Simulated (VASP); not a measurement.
The system is KCl.

```
CELL_PARAMETERS angstrom
12.48727 0.00000 0.00000
0.00000 12.48727 0.00000
0.00000 0.00000 12.48727
ATOMIC_POSITIONS crystal
Cl 0.25000 0.00000 0.00000
Cl 0.25000 0.00000 0.50000
Cl 0.25000 0.50000 0.00000
Cl 0.25000 0.50000 0.50000
Cl 0.75000 0.00000 0.00000
Cl 0.75000 0.00000 0.50000
Cl 0.75000 0.50000 0.00000
Cl 0.75000 0.50000 0.50000
Cl 0.00000 0.25000 0.00000
Cl 0.00000 0.25000 0.50000
Cl 0.00000 0.75000 0.00000
Cl 0.00000 0.75000 0.50000
Cl 0.50000 0.25000 0.00000
Cl 0.50000 0.25000 0.50000
Cl 0.50000 0.75000 0.00000
Cl 0.50000 0.75000 0.50000
Cl 0.00000 0.00000 0.25000
Cl 0.00000 0.00000 0.75000
Cl 0.00000 0.50000 0.25000
Cl 0.00000 0.50000 0.75000
Cl 0.50000 0.00000 0.25000
Cl 0.50000 0.00000 0.75000
Cl 0.50000 0.50000 0.25000
Cl 0.50000 0.50000 0.75000
Cl 0.25000 0.25000 0.25000
Cl 0.25000 0.25000 0.75000
Cl 0.25000 0.75000 0.25000
Cl 0.25000 0.75000 0.75000
Cl 0.75000 0.25000 0.25000
Cl 0.75000 0.25000 0.75000
Cl 0.75000 0.75000 0.25000
Cl 0.75000 0.75000 0.75000
K 0.00000 0.00000 0.00000
K 0.00000 0.00000 0.50000
K 0.00000 0.50000 0.00000
K 0.00000 0.50000 0.50000
K 0.50000 0.00000 0.00000
K 0.50000 0.00000 0.50000
K 0.50000 0.50000 0.00000
K 0.50000 0.50000 0.50000
K 0.25000 0.25000 0.00000
K 0.25000 0.25000 0.50000
K 0.25000 0.75000 0.00000
K 0.25000 0.75000 0.50000
K 0.75000 0.25000 0.00000
K 0.75000 0.25000 0.50000
K 0.75000 0.75000 0.00000
K 0.75000 0.75000 0.50000
K 0.25000 0.00000 0.25000
K 0.25000 0.00000 0.75000
K 0.25000 0.50000 0.25000
K 0.25000 0.50000 0.75000
K 0.75000 0.00000 0.25000
K 0.75000 0.00000 0.75000
K 0.75000 0.50000 0.25000
K 0.75000 0.50000 0.75000
K 0.00000 0.25000 0.25000
K 0.00000 0.25000 0.75000
K 0.00000 0.75000 0.25000
K 0.00000 0.75000 0.75000
K 0.50000 0.25000 0.25000
K 0.50000 0.25000 0.75000
K 0.50000 0.75000 0.25000
K 0.50000 0.75000 0.75000
```

Base run:

| Property | Result |
| --- | --- |
| Program | VASP 6.6.1 |
| Functional | PBEsol |
| Potentials or basis | VASP PAW PBE potentials, release 64 (Cl, K_sv) |
| Cutoff | 520 eV |
| k mesh | 1 × 1 × 1, shifted |
| Occupations | fermi-dirac, width 0.05 eV |
| Spin | no spin polarisation |

Its results: band gap on the k mesh 5.54 eV; pressure 0.1 GPa.

Task: The run is repeated on the same cell with these changes: functional from PBEsol to r2SCAN; further incar settings from LREAL = Auto; ALGO = Normal; EDIFF = 1e-06; NBANDS = 294; ISYM = 0 to LREAL = Auto; ALGO = Normal; EDIFF = 1e-07; NBANDS = 294; ISYM = 0. What comes out?

Result: Band gap on the k mesh 6.35 eV; pressure 0.5 GPa.

Caveats: the PAW data sets were made with another functional, which shifts forces and pressure a little; a shifted mesh leaves out Γ, where band edges can lie.

A k mesh can miss the band edges.

Wall times with 64 atoms in the input: PBEsol single point, 5.1 min; r2SCAN single point, 12 min. They ran on one NVIDIA H100 GPU, with one MPI rank of AMD EPYC 7R13 (Zen 3). Launch command: `mpirun -np 1 vasp_std > vasp.out`. This isn't a like-for-like benchmark. The hosts and some GPUs were shared, so the times are rough.
